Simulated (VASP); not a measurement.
A run of VASP 6.6.1:

Contents of INCAR:

```
PREC = Accurate ; ENCUT = 520
EDIFF = 1E-6 ; ISMEAR = 0
SIGMA = 0.1 ; LREAL = False
LASPH = True ; NELM = 100
ALGO = Normal ; ISIF = 2
LWAVE = False ; LCHARG = False
GGA = PS ; NBANDS = 26
```

The input KPOINTS:

```
regular mesh
0
Gamma
  6 6 6
```

The input POSCAR:

```
AlCu3
1.0
    0.0000000000      2.8880109880      2.8880109880
    2.8880109880      0.0000000000      2.8880109880
    2.8880109880      2.8880109880      0.0000000000
Al Cu
1 3
Direct
    0.0000000000      0.0000000000      0.0000000000
    0.5000000000      0.5000000000      0.5000000000
    0.2500000000      0.2500000000      0.2500000000
    0.7500000000      0.7500000000      0.7500000000
```

Potentials or basis: VASP PAW PBE potentials, release 64 (Al, Cu).

The run is started by

```console
$ cat potpaw_PBE.64/Al/POTCAR potpaw_PBE.64/Cu/POTCAR > POTCAR
$ mpirun -np 1 vasp_std > vasp.out
```

Hardware: 1 thread of Intel(R) Xeon(R) Platinum 8488C (Sapphire Rapids) (shared host).

Q: How long does it take, and how much memory?

A: Run time: 24 s on 1 thread of Intel(R) Xeon(R) Platinum 8488C (Sapphire Rapids), with other jobs on the host, peak memory 0.16 GiB. Counts: scf iterations 15, k points 16.
